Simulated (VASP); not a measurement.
AlP, 2 atoms in the cell. The cell holds a slab with vacuum, 2 atoms: a = 3.894 Å, b = 3.894 Å, c = 28.000 Å, α = 90.00°, β = 90.00°, γ = 120.00°. 

| Quantity | Value |
| --- | --- |
| Program | VASP 6.6.1 |
| Task | single point |
| Functional | LDA |
| Potentials or basis | VASP PAW LDA potentials, release 64 (Al, P) |
| Cutoff | 400 eV |
| k mesh | 9 × 9 × 1 |
| Occupations | gaussian, width 0.02 eV |
| Spin | no spin polarisation |
| Dipole correction | yes |
| Further INCAR settings | ALGO = Normal; EDIFF = 1e-06; NBANDS = 11; NELMDL = -8 |

Potentials or basis: VASP PAW LDA potentials, release 64 (Al, P).

Launch:

```console
$ cat potpaw_LDA.64/Al/POTCAR potpaw_LDA.64/P/POTCAR > POTCAR
$ mpirun -np 1 vasp_std > vasp.out
```

Hardware: 1 thread of Intel(R) Xeon(R) 6975P-C (Granite Rapids), on a shared host.

**Question.** How long does it take, and how much memory?

**Answer.** Wall time 31 s on 1 thread of Intel(R) Xeon(R) 6975P-C (Granite Rapids), with other jobs on the host, peak memory 0.29 GiB. Counts: scf iterations 24, k points 12.
